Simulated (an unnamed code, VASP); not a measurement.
# Two plane-wave programs on Al3BN2

```
Al B N
1.0
     2.41730    1.39563    3.81370
    -2.41730    1.39563    3.81370
     0.00000   -2.79125    3.81370
Al B N
3 1 2
Direct
  0.00000 0.50000 0.00000
  0.50000 0.00000 0.00000
  0.00000 0.00000 0.50000
  0.00000 0.00000 0.00000
  0.62348 0.62348 0.62348
  0.37652 0.37652 0.37652
```

Change from the starting cell: species swapped into the Dy2Al3Cu type (R-3m, No. 166).

Alike in both runs: task relaxation of cell and atoms; functional PBE; k mesh 3 × 3 × 3; occupations gaussian, width 0.15 eV; no spin polarisation.

|  | VASP | unnamed code |
| --- | --- | --- |
| version | VASP 6.6.1 | unnamed code |
| potentials or method | VASP PAW PBE potentials, release 64 (Al, B, N), cutoff 600 eV | scalar-relativistic, plane waves, PAW |
| valence electrons in the cell | 22 | 22 |

|  | VASP | unnamed code | unnamed code less VASP |
| --- | --- | --- | --- |
| gap on the k mesh at the Fermi level, each at its own relaxed structure (eV) | 0.76 | 2.06 | +1.296 |
| relaxed volume (Å³/atom) | 10.92 | 13.06 | +2.144 |
| relaxed length of the cell vector where the two differ most in proportion (Å) | 4.031 | 4.296 | +0.2647 |

One of these differences is far larger than is usual between the two programs; its cause wasn't traced.

The k mesh is coarse, so the values compare programs but aren't converged. Noted on VASP's run: the volume moved by over 15 %.

Cost of the runs:

- unnamed code: 32 s of wall time on 1 thread of an Intel Xeon at 2.5 GHz (Skylake/Cascade Lake), started by `dft run input.yaml --threads 1 --pin off --max-ram 2560MiB --backend cpu --events-out ev --progress --plain --runs-dir out`.

Each time is that of a single run on a host shared with other jobs, which can slow it. The unnamed code's time covers its whole relaxation, of 17 steps. The unnamed code was a development build.
